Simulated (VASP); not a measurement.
# GaN (m.b) in VASP: single point with PBEsol+D3(BJ)

Aim: the single point of GaN (m.b) with PBEsol+D3(BJ).

All numbers are computed with VASP 6.6.1; they aren't measurements. Logs are shortened: lines on timing, memory, paths and dates and some standing lists are left out, and cuts for length are marked.

## (1) The cell of the first run

The cell holds a slab with vacuum, 2 atoms: a = 3.148 Å, b = 3.148 Å, c = 21.320 Å, α = 90.00°, β = 90.00°, γ = 120.00°.

## (2) Single point, PBEsol+D3(BJ)

INCAR reads:

```
SYSTEM = GaN
PREC = Accurate ; ENCUT = 520
EDIFF = 1E-6 ; ISMEAR = 0
SIGMA = 0.04 ; LREAL = .False.
LASPH = .True. ; NELM = 120
ALGO = Normal ; ISIF = 2
LWAVE = .False. ; LCHARG = .False.
LDIPOL = .True. ; IDIPOL = 3
DIPOL = 0.5 0.5 0.640 ; GGA = PS
IVDW = 12 ; NBANDS = 16
GGA_COMPAT = .False. ; NELMDL = -8
```

KPOINTS reads:

```
Automatic mesh
0
Gamma
  12 12 1
  0 0 0
```

POSCAR reads:

```
GaN
1.0
    3.1478354560      0.0000000000      0.0000000000
   -1.5739177280      2.7261054719      0.0000000000
    0.0000000000      0.0000000000     21.3200000000
Ga N
1 1
Direct
    0.3333333333      0.6666666667      0.6388188184
    0.0000000000      0.0000000000      0.6406569268
```

Potentials or basis: VASP PAW PBE potentials, release 64 (Ga_d, N).

On the command line:

```sh
> cat potpaw_PBE.64/Ga_d/POTCAR potpaw_PBE.64/N/POTCAR > POTCAR
> mpirun -np 1 vasp_std > vasp.out
```

OUTCAR:

```text
SYSTEM = GaN
   PREC = Accurate
   ENCUT = 520
   EDIFF = 1E-6
   ISMEAR = 0
   LREAL = .False.
   LASPH = .True.
   NELM = 120
   ISIF = 2
   GGA = PS
   IVDW = 12
   NELMDL = -8
 IVDW          = 12

 ion  position               nearest neighbor table
   1  0.333  0.667  0.639-   2 1.82   2 1.82   2 1.82
   2  0.000  0.000  0.641-   1 1.82   1 1.82   1 1.82

  LATTYP: Found a hexagonal cell.
 ALAT       =     3.1478354560
 C/A-ratio  =     6.7729080182

  Lattice vectors:

 A1 = (   3.1478354560,   0.0000000000,   0.0000000000)
 A2 = (  -1.5739177280,   2.7261054719,   0.0000000000)
 A3 = (   0.0000000000,   0.0000000000,  21.3200000000)

Analysis of symmetry for initial positions (statically):
=====================================================================
 Subroutine PRICEL returns:
 Original cell was already a primitive cell.

 Routine SETGRP: Setting up the symmetry group for a
 hexagonal supercell.

 Subroutine GETGRP returns: Found  6 space group operations
 (whereof  6 operations were pure point group operations)
 out of a pool of 24 trial point group operations.

The static configuration has the point symmetry C_3v.

Analysis of symmetry for dynamics (positions and initial velocities):
=====================================================================
 Subroutine PRICEL returns:
 Original cell was already a primitive cell.

 Routine SETGRP: Setting up the symmetry group for a
 hexagonal supercell.

 Subroutine GETGRP returns: Found  6 space group operations
 (whereof  6 operations were pure point group operations)
 out of a pool of 24 trial point group operations.

The dynamic configuration has the point symmetry C_3v.

 Subroutine INISYM returns: Found  6 space group operations
 (whereof  6 operations are pure point group operations),
 and found     1 'primitive' translations

----------------------------------------------------------------------------------------

                                     Primitive cell

  volume of cell :     182.9540

  direct lattice vectors                    reciprocal lattice vectors
     3.147835456  0.000000000  0.000000000     0.317678612  0.183411832  0.000000000
    -1.573917728  2.726105472  0.000000000     0.000000000  0.366823665  0.000000000
     0.000000000  0.000000000 21.320000000     0.000000000  0.000000000  0.046904315

  length of vectors
     3.147835456  3.147835456 21.320000000     0.366823665  0.366823665  0.046904315

  position of ions in fractional coordinates (direct lattice)
     0.333333333  0.666666667  0.638818818
     0.000000000  0.000000000  0.640656927

  ion indices of the primitive-cell ions
   primitive index   ion index
                 1           1
                 2           2

----------------------------------------------------------------------------------------

 KPOINTS: Automatic mesh

Automatic generation of k-mesh.
 Grid dimensions read from file:
 generate k-points for:   12   12    1

 Generating k-lattice:

  Cartesian coordinates                     Fractional coordinates (reciprocal lattice)
     0.026473218  0.015284319  0.000000000     0.083333333  0.000000000  0.000000000
     0.000000000  0.030568639  0.000000000     0.000000000  0.083333333  0.000000000
     0.000000000  0.000000000  0.046904315     0.000000000  0.000000000  1.000000000

  Length of vectors
     0.030568639  0.030568639  0.046904315

  Shift w.r.t. Gamma in fractional coordinates (k-lattice)
     0.000000000  0.000000000  0.000000000

 Subroutine IBZKPT returns following result:
 ===========================================

 Found     19 irreducible k-points:

 Following reciprocal coordinates:
            Coordinates               Weight
  0.000000  0.000000  0.000000      1.000000
  0.083333  0.000000  0.000000      6.000000
  0.166667  0.000000  0.000000      6.000000
  0.250000  0.000000  0.000000      6.000000
  0.333333  0.000000  0.000000      6.000000
  0.416667  0.000000  0.000000      6.000000
[... 11 lines left out ...]
  0.333333  0.250000  0.000000     12.000000
  0.333333  0.333333  0.000000      2.000000
   k-points           NKPTS =     19   k-points in BZ     NKDIM =     19   number of bands    NBANDS=     16
   number of dos      NEDOS =    301   number of ions     NIONS =      2
   total plane-waves  NPLWV =  92160
   dimension x,y,z NGX =    24 NGY =   24 NGZ =  160
   dimension x,y,z NGXF=    48 NGYF=   48 NGZF=  320
   ions per type =               1   1
   NGX,Y,Z   is equivalent  to a cutoff of  12.68, 12.68, 12.48 a.u.
   NGXF,Y,Z  is equivalent  to a cutoff of  25.35, 25.35, 24.95 a.u.
 SYSTEM =  GaN
   PREC   = accura    normal or accurate (medium, high low for compatibility)
   ISTART =      0    job   : 0-new  1-cont  2-samecut
   ICHARG =      2    charge: 1-file 2-atom 10-const
   ISPIN  =      1    spin polarized calculation?
   LNONCOLLINEAR =      F non collinear calculations
   LSORBIT =      F    spin-orbit coupling
   LASPH  =      T    aspherical Exc in radial PAW
   ENCUT  =  520.0 eV  38.22 Ry    6.18 a.u.   5.85  5.85 39.64*2*pi/ulx,y,z
   NELM   =    120;   NELMIN=  2; NELMDL= -8     # of ELM steps
   EDIFF  = 0.1E-05   stopping-criterion for ELM
   LREAL  =      F    real-space projection
   EDIFFG = 0.1E-04   stopping-criterion for IOM
   NSW    =      0    number of steps for IOM
   IBRION =     -1    ionic relax: 0-MD 1-quasi-New 2-CG
   NFREE  =      0    steps in history (QN), initial steepest desc. (CG)
   ISIF   =      2    stress and relaxation
   ISYM   =      2    0-nonsym 1-usesym 2-fastsym
   POTIM  = 0.5000    time-step for ionic-motion
   TEBEG  =    0.0;   TEEND  =   0.0 temperature during run
   PSTRESS=    0.0 pullay stress
   NELECT =      18.0000    total number of electrons
   NUPDOWN=      -1.0000    fix difference up-down
   EMIN   =  10.00;   EMAX   =-10.00  energy-range for DOS
   EFERMI =   0.00;   METHOD = LEGACY
   ISMEAR =     0;   SIGMA  =   0.04  broadening in eV -4-tet -1-fermi 0-gaus
   EFERMI_NEDOS =   21; number of points for ismear=-14 and -15
   IALGO  =     38    algorithm
   IMIX   =      4    mixing-type and parameters
     AMIX     =   0.40;   BMIX     =  1.00
     AMIX_MAG =   1.60;   BMIX_MAG =  1.00
  volume/ion in A,a.u.               =      91.48       617.32
  Fermi-wavevector in a.u.,A,eV,Ry     =   0.755762  1.428183  7.771324  0.571176
  Thomas-Fermi vector in A             =   1.853730
   LORBIT       =      0    0 simple, 1 ext, 2 COOP (PROOUT), +10 PAW based schemes
   GGA     = PS    functional components
   LHFCALC =     F    Hartree Fock is set to
   AEXX    =    0.0000 exact exchange contribution
   IVDW    =    12    specifies the selected vdW correction
   LEPSILON=     F    determine dielectric tensor
   LRPA    =     F    only Hartree local field effects (RPA)
 non-spin polarized calculation
 Gauss-broadening in eV      SIGMA  =   0.04
  energy-cutoff  :      520.00
  volume of cell :      182.95
 maximum number of plane-waves:      4956
 NGX is ok and might be reduce to    24
   NGX = 11   NGY = 11   NGZ = 79

 dipolmoment           0.000000      0.000000     -0.000001 electrons x Angstroem

 number of electron      18.0000011 magnetization

 dipolmoment           0.000000      0.000000      0.011418 electrons x Angstroem

 Free energy of the ion-electron system (eV)
  ---------------------------------------------------
  ext. energy  EPLUGINS =         0.00000000
  ---------------------------------------------------
  free energy    TOTEN  =       -12.24068657 eV

  energy without entropy =      -12.24068657  energy(sigma->0) =      -12.24068657

 E-fermi :  -3.9071     XC(G=0):  -2.1061

 val. band max:       -4.1118258299   @ k =   0.3333   0.3333   0.0000
 cond. band min:      -1.5940370595   @ k =   0.0000   0.0000   0.0000
 fundamental gap:      2.5177887704
 Fermi energy:        -3.9071416607

 k-point     1 :       0.0000    0.0000    0.0000
  band No.  band energies     occupation
      1     -19.6061      2.00000
      2     -17.3953      2.00000
      3     -17.3953      2.00000
      4     -17.0558      2.00000
      5     -17.0558      2.00000
      6     -16.4130      2.00000
[... 8 lines left out ...]
     15       3.0551      0.00000
     16       3.4119      0.00000

 k-point     2 :       0.0833    0.0000    0.0000
  band No.  band energies     occupation
      1     -19.5449      2.00000
      2     -17.3971      2.00000
      3     -17.3720      2.00000
      4     -17.0665      2.00000
      5     -17.0573      2.00000
      6     -16.3792      2.00000
[... 8 lines left out ...]
     15       3.2193      0.00000
     16       3.4841      0.00000

 k-point     3 :       0.1667    0.0000    0.0000
  band No.  band energies     occupation
      1     -19.3809      2.00000
      2     -17.3935      2.00000
      3     -17.3072      2.00000
      4     -17.0952      2.00000
      5     -17.0613      2.00000
      6     -16.2716      2.00000
[... 8 lines left out ...]
     15       3.6616      0.00000
     16       3.7027      0.00000

 k-point     4 :       0.2500    0.0000    0.0000
  band No.  band energies     occupation
      1     -19.1708      2.00000
      2     -17.3677      2.00000
      3     -17.2162      2.00000
      4     -17.1332      2.00000
      5     -17.0665      2.00000
      6     -16.0702      2.00000
[... 8 lines left out ...]
     15       4.0466      0.00000
     16       4.2392      0.00000
[... 229 lines left out ...]
 k-point    17 :       0.2500    0.2500    0.0000
  band No.  band energies     occupation
      1     -18.8157      2.00000
      2     -17.3245      2.00000
      3     -17.1830      2.00000
      4     -17.1034      2.00000
      5     -17.0401      2.00000
      6     -15.1999      2.00000
[... 8 lines left out ...]
     15       5.6985      0.00000
     16       5.8243      0.00000

 k-point    18 :       0.3333    0.2500    0.0000
  band No.  band energies     occupation
      1     -18.7619      2.00000
      2     -17.3066      2.00000
      3     -17.1875      2.00000
      4     -17.1133      2.00000
      5     -17.0278      2.00000
      6     -14.9126      2.00000
[... 8 lines left out ...]
     15       6.6148      0.00000
     16       6.7235      0.00000

 k-point    19 :       0.3333    0.3333    0.0000
  band No.  band energies     occupation
      1     -18.7394      2.00000
      2     -17.3070      2.00000
      3     -17.1844      2.00000
      4     -17.1217      2.00000
      5     -17.0282      2.00000
      6     -14.7918      2.00000
[... 8 lines left out ...]
     15       7.4530      0.00000
     16       7.7539      0.00000

------------------------ aborting loop because EDIFF is reached ----------------------------------------

 vacuum level on the upper side and lower side of the slab       (xc-potential included)        -0.036        -0.273

 Edisp (eV)   -0.13392

 E8    (eV) :    -0.0874

  FORCE on cell =-STRESS in cart. coord.  units (eV):
  Direction    XX          YY          ZZ          XY          YZ          ZX
  --------------------------------------------------------------------------------------
  -------------------------------------------------------------------------------------
  Total       1.02065     1.02065    -0.02357     0.00000     0.00000     0.00000
  in kB       8.93810     8.93810    -0.20638     0.00000     0.00000     0.00000
  external pressure =        5.89 kB  Pullay stress =        0.00 kB

 VOLUME and BASIS-vectors are now :
 -----------------------------------------------------------------------------
  energy-cutoff  :      520.00
  volume of cell :      182.95
      direct lattice vectors                 reciprocal lattice vectors
     3.147835456  0.000000000  0.000000000     0.317678612  0.183411832  0.000000000
    -1.573917728  2.726105472  0.000000000     0.000000000  0.366823665  0.000000000
     0.000000000  0.000000000 21.320000000     0.000000000  0.000000000  0.046904315

 POSITION                                       TOTAL-FORCE (eV/Angst)
 -----------------------------------------------------------------------------------
     -0.00000      1.81740     13.61962        -0.000000      0.000000      0.140304
      0.00000      0.00000     13.65881         0.000000     -0.000000     -0.140304
 -----------------------------------------------------------------------------------
    total drift:                               -0.000004      0.000004      0.000147

  FREE ENERGIE OF THE ION-ELECTRON SYSTEM (eV)
  ---------------------------------------------------
  free  energy   TOTEN  =       -12.3746097897 eV

  energy  without entropy=      -12.3746097897  energy(sigma->0) =      -12.37460979

 vacuum level on the upper side and lower side of the slab         1.235         0.992
```

Wall time 3.1 min (1 thread of AMD EPYC 7R43 (Zen 3), shared host); peak memory 0.26 GiB.

Results:

| Quantity | Value |
| --- | --- |
| Free energy | -12.3746 eV |
| Largest force | 0.140 eV/Å |
| Band gap on the k mesh | 2.52 eV, indirect (least direct gap 2.68 eV) |
| Dispersion energy per atom | -0.067 eV |

Forces in eV/Å, atoms in the order of the input:
```
Ga   0.000  0.000  0.140
N    0.000  0.000 -0.140
```

Levels at points of the mesh, in eV from the valence-band top:
```tsv
k point	band 7	band 8	band 9	band 10	band 11	band 12
(0.00, 0.00, 0.00)	-2.79	-0.16	-0.16	2.52	4.92	5.26
(0.50, 0.00, 0.00)	-6.27	-2.12	-0.37	4.83	5.62	8.54
```

Caveat: the PAW data sets were made with another functional, which shifts forces and pressure a little.
